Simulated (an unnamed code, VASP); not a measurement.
Given: the input of a run of VASP 6.6.1 on SnS.

INCAR

```
PREC = Accurate
ENCUT = 500
EDIFF = 1E-6
ISMEAR = -1
SIGMA = 0.05
LREAL = F
LASPH = T
NELM = 120
ALGO = Normal
ISIF = 2
LWAVE = F
LCHARG = F
GGA = RE
NBANDS = 50
GGA_COMPAT = F
```

KPOINTS

```
Automatic mesh
0
Gamma
  3 7 6
```

File POSCAR:

```
SnS
1.0
   11.2741743471      0.0000000000      0.0000000000
    0.0000000000      4.0134047430      0.0000000000
    0.0000000000      0.0000000000      4.3627028232
Sn S
4 4
Direct
    0.8806000000      0.7500000000      0.8802000000
    0.6194000000      0.2500000000      0.3802000000
    0.3806000000      0.7500000000      0.6198000000
    0.1194000000      0.2500000000      0.1198000000
    0.1492000000      0.7500000000      0.5207000000
    0.3508000000      0.2500000000      0.0207000000
    0.6492000000      0.7500000000      0.9793000000
    0.8508000000      0.2500000000      0.4793000000
```

Potentials or basis: VASP PAW PBE potentials, release 64 (Sn_d, S).

Launch:

```sh
$ cat potpaw_PBE.64/Sn_d/POTCAR potpaw_PBE.64/S/POTCAR > POTCAR
$ mpirun -np 1 vasp_std > vasp.out
```

Set up the same calculation for the unnamed code. Potentials there: unnamed-code PAW.

As run (the cutoff follows the program's own potentials):

The input input.yaml:

```yaml
crystal:
  lattice:
    - [11.2741743471, 0.0, 0.0]
    - [0.0, 4.013404743, 0.0]
    - [0.0, 0.0, 4.3627028232]
  atoms:
    - { symbol: Sn, position: [0.8806, 0.75, 0.8802] }
    - { symbol: Sn, position: [0.6194, 0.25, 0.3802] }
    - { symbol: Sn, position: [0.3806, 0.75, 0.6198] }
    - { symbol: Sn, position: [0.1194, 0.25, 0.1198] }
    - { symbol: S, position: [0.1492, 0.75, 0.5207] }
    - { symbol: S, position: [0.3508, 0.25, 0.0207] }
    - { symbol: S, position: [0.6492, 0.75, 0.9793] }
    - { symbol: S, position: [0.8508, 0.25, 0.4793] }
hamiltonian:
  xc: revpbe
  pseudopotentials: { kind: paw }
kpoints:
  mp_grid: { grid: [3, 7, 6] }
scf:
  occupations: { method: fermi_dirac, width: 0.05 }
output:
  forces: true
  stress: true
  eigenvalues: true
```

Potentials or basis: unnamed-code PAW.

The run is started by

```bash
$ dft run input.yaml --threads 2 --pin off --max-ram 5120MiB --backend cpu --events-out ev --progress --plain --runs-dir out
```

Both were run:

|  | VASP | unnamed code | unnamed code less VASP |
| --- | --- | --- | --- |
| gap on the k mesh at the Fermi level (eV) | 1.02 | 1.02 | -0.001 |
| least direct gap on the mesh (eV) | 1.09 | 1.10 | +0.005 |
| pressure (GPa) | 2.3 | 2.4 | +0.07 |
| traceless stress, the component that is largest in VASP (GPa) | 0.15 | 0.16 | +0.011 |
| rms of the force components (eV/Å) | 0.029 | 0.027 | -0.0016 |

VASP's potentials were made for PBE, not for revPBE. Atom by atom the forces differ by 0.003 eV/Å (rms over components). The functional is the same, so the differences come from potentials, cutoffs and numerics.

Noted on the unnamed code's run: odd divisions of the mesh miss points on the zone boundary, where band edges often lie, so the gap on the mesh can be too wide.

Cost of the runs:

|  | VASP | unnamed code |
| --- | --- | --- |
| wall time | not given | 12 s |
| run on | 1 core | 2 threads |
| processor | AMD EPYC 7R43 (Zen 3) | Arm Neoverse V1 |
| launch command | `mpirun -np 1 vasp_std > vasp.out` | `dft run input.yaml --threads 2 --pin off --max-ram 5120MiB --backend cpu --events-out ev --progress --plain --runs-dir out` |

Each time is that of a single run on a host shared with other jobs, which can slow it. A run may also have computed things that aren't shown. The unnamed code was a development build.
